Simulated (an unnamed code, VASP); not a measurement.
**RuBrCl in VASP and in the unnamed code**

Contents of POSCAR:

```
RuBrCl
1.0
    3.6616474720      0.0000000000      0.0000000000
   -1.8308237360      3.1710797305      0.0000000000
    0.0000000000      0.0000000000     29.9556252544
Ru Cl Br
1 1 1
Direct
    0.0000000000      0.0000000000      0.3014584007
    0.3333333333      0.6666666667      0.3431505609
    0.6666666667      0.3333333333      0.2567242528
```

Contents of INCAR.step1:

```
SYSTEM = RuBrCl
  ALGO = Normal
  DIPOL = 0.5 0.5 0.300
  EDIFF = 1E-4
  ENCUT = 520
  GGA = PE
  IDIPOL = 3
  ISMEAR = 0
  LASPH = .TRUE.
  LCHARG = .FALSE.
  LDIPOL = .TRUE.
  LREAL = .FALSE.
  LWAVE = .TRUE.
  NBANDS = 21
  NELM = 60
  PREC = Accurate
  SIGMA = 0.01
```

Contents of INCAR.step2:

```
SYSTEM = RuBrCl
  ALGO = Normal
  DIPOL = 0.5 0.5 0.300
  EDIFF = 1E-6
  ENCUT = 520
  IDIPOL = 3
  ISIF = 2
  ISMEAR = 0
  ISTART = 1
  LASPH = .TRUE.
  LCHARG = .FALSE.
  LDIPOL = .TRUE.
  LMIXTAU = .TRUE.
  LREAL = .FALSE.
  LWAVE = .FALSE.
  METAGGA = R2SCAN
  NBANDS = 21
  NELM = 60
  PREC = Accurate
  SIGMA = 0.01
```

The input KPOINTS:

```
k-points
0
G
  12 12 1
  0 0 0
```

Input for the unnamed code:

```yaml
crystal:
  lattice:
    - [3.661647472, 0.0, 0.0]
    - [-1.830823736, 3.1710797305, 0.0]
    - [0.0, 0.0, 29.9556252544]
  atoms:
    - { symbol: Ru, position: [0.0, 0.0, 0.3014584007] }
    - { symbol: Cl, position: [0.3333333333, 0.6666666667, 0.3431505609] }
    - { symbol: Br, position: [0.6666666667, 0.3333333333, 0.2567242528] }
  periodic: [true, true, false]
kpoints:
  mp_grid: { grid: [12, 12, 1] }
  band_path:
    path:
      - [0.0, 0.0, 0.0]
      - [0.5, 0.0, 0.0]
      - [0.3333333333, 0.3333333333, 0.0]
      - [0.0, 0.244792, 0.0]
      - [0.0, 0.229167, 0.0]
      - [0.0, 0.25, 0.0]
    npoints: 1
hamiltonian:
  xc: r2scan
scf:
  occupations: { method: fixed }
  n_extra_bands: 4
output:
  forces: true
  stress: true
  eigenvalues: true
```

Alike in both runs: task single point; functional r2SCAN; k mesh 12 × 12 × 1; no spin polarisation.

```csv
,VASP,unnamed code
version,VASP 6.6.1,unnamed code
potentials or method,"VASP PAW PBE potentials, release 64 (Ru_pv, Cl, Br)","plane waves, PAW"
plane-wave cutoff (eV),520,500
occupations,"gaussian, width 0.01 eV",fixed
valence electrons in the cell,28,30
```

|  | VASP | unnamed code | unnamed code less VASP |
| --- | --- | --- | --- |
| gap on the k mesh at the Fermi level (eV) | 1.62 | 1.62 | +0.005 |
| rms of the force components (eV/Å) | 0.011 | 0.001 | -0.0104 |

VASP's potentials were made for PBE, not for r2SCAN. Atom by atom the forces differ by 0.011 eV/Å (rms over components). VASP's potentials hold 28 valence electrons a cell and the unnamed code's 30, so a difference there can come from the potentials and not from the codes.

How long it took:

- unnamed code: 11 s of wall time on 4 threads of an Arm Neoverse V2, started by `dft run input.yaml --threads 4 --pin off --max-ram 5529MiB --backend cpu --events-out ev --progress --plain --runs-dir out`.

Each run was timed once on a shared host, so it is rough. A time includes anything else that the run computed. The unnamed code was a development build. These times show the scale of the cost.
